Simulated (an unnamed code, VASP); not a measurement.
Two plane-wave programs on Ga2O3

File INCAR:

```
PREC = Accurate
ENCUT = 520
EDIFF = 1E-8
ISMEAR = 0
SIGMA = 0.01
LREAL = F
LASPH = T
NELM = 120
ALGO = Normal
ISIF = 2
LWAVE = F
LCHARG = F
GGA = PE
LEFG = T
NBANDS = 55
GGA_COMPAT = F
```

File KPOINTS:

```
Automatic mesh
0
Gamma
  9 9 9
```

POSCAR

```
Ga2O3
1.0
    2.5288791354      1.4600490496      4.5410745819
   -2.5288791354      1.4600490496      4.5410745819
    0.0000000000     -2.9200980992      4.5410745819
Ga O
4 6
Direct
    0.3558426240      0.3558426240      0.3558426240
    0.1441573760      0.1441573760      0.1441573760
    0.6441573760      0.6441573760      0.6441573760
    0.8558426240      0.8558426240      0.8558426240
    0.5531295806      0.9468704194      0.2500000000
    0.2500000000      0.5531295806      0.9468704194
    0.9468704194      0.2500000000      0.5531295806
    0.4468704194      0.0531295806      0.7500000000
    0.7500000000      0.4468704194      0.0531295806
    0.0531295806      0.7500000000      0.4468704194
```

Input for the unnamed code:

```yaml
crystal:
  lattice:
    - [2.5288791295, 1.4600490462, 4.5410746079]
    - [-2.5288791295, 1.4600490462, 4.5410746079]
    - [0.0, -2.9200980923, 4.5410746079]
  atoms:
    - { symbol: Ga, position: [0.3558426226, 0.3558426226, 0.3558426226] }
    - { symbol: Ga, position: [0.1441573774, 0.1441573774, 0.1441573774] }
    - { symbol: Ga, position: [0.6441573774, 0.6441573774, 0.6441573774] }
    - { symbol: Ga, position: [0.8558426226, 0.8558426226, 0.8558426226] }
    - { symbol: O, position: [0.5531295816, 0.9468704184, 0.25] }
    - { symbol: O, position: [0.25, 0.5531295816, 0.9468704184] }
    - { symbol: O, position: [0.9468704184, 0.25, 0.5531295816] }
    - { symbol: O, position: [0.4468704184, 0.0531295816, 0.75] }
    - { symbol: O, position: [0.75, 0.4468704184, 0.0531295816] }
    - { symbol: O, position: [0.0531295816, 0.75, 0.4468704184] }
basis:
  ecutwfc: 420
kpoints:
  mp_grid: { grid: [9, 9, 9] }
hamiltonian:
  xc: pbe
scf:
  occupations: { method: fixed }
output:
  forces: true
  stress: true
  eigenvalues: true
  efg: {}
checkpoint:
  read: start.run
  write: ck
  compress: false
  write_wavefunctions: false
  write_every: 100000
```

Alike in both runs: task electric field gradients; functional PBE; k mesh 9 × 9 × 9; no spin polarisation.

```csv
,VASP,unnamed code
version,VASP 6.6.1,unnamed code
potentials or method,"VASP PAW PBE potentials, release 64 (Ga_d, O)","scalar-relativistic, plane waves, PAW"
plane-wave cutoff (eV),520,420
occupations,"gaussian, width 0.01 eV",fixed
valence electrons in the cell,88,88
```

VASP gave:

```
gap on the k mesh at the Fermi level (eV)                     : 2.41
least direct gap on the mesh (eV)                             : 2.62
pressure (GPa)                                                : 0.9
traceless stress, the component that is largest in VASP (GPa) : -0.09
rms of the force components (eV/Å)                            : 0.004
size of Vzz on the site where it differs most (V/Å²)          : 23.4
```

Question: Which values does the unnamed code return?

Answer: gap on the k mesh at the Fermi level (eV): 2.41; least direct gap on the mesh (eV): 2.63; pressure (GPa): 0.0; traceless stress, the component that is largest in VASP (GPa): 0.00; rms of the force components (eV/Å): 0.000; size of Vzz on the site where it differs most (V/Å²): 25.3.

Atom by atom the forces differ by 0.004 eV/Å (rms over components).

How long it took:

- unnamed code: 5.1 s of wall time on 4 threads of an Intel Xeon Platinum 8259CL (Skylake/Cascade Lake), started by `dft run input.yaml --threads 4 --pin off --max-ram 10240MiB --backend cpu --events-out ev --progress --plain --runs-dir out`.

Each time is that of a single run on a host shared with other jobs, which can slow it. A time includes anything else that the run computed. The unnamed code was a development build.
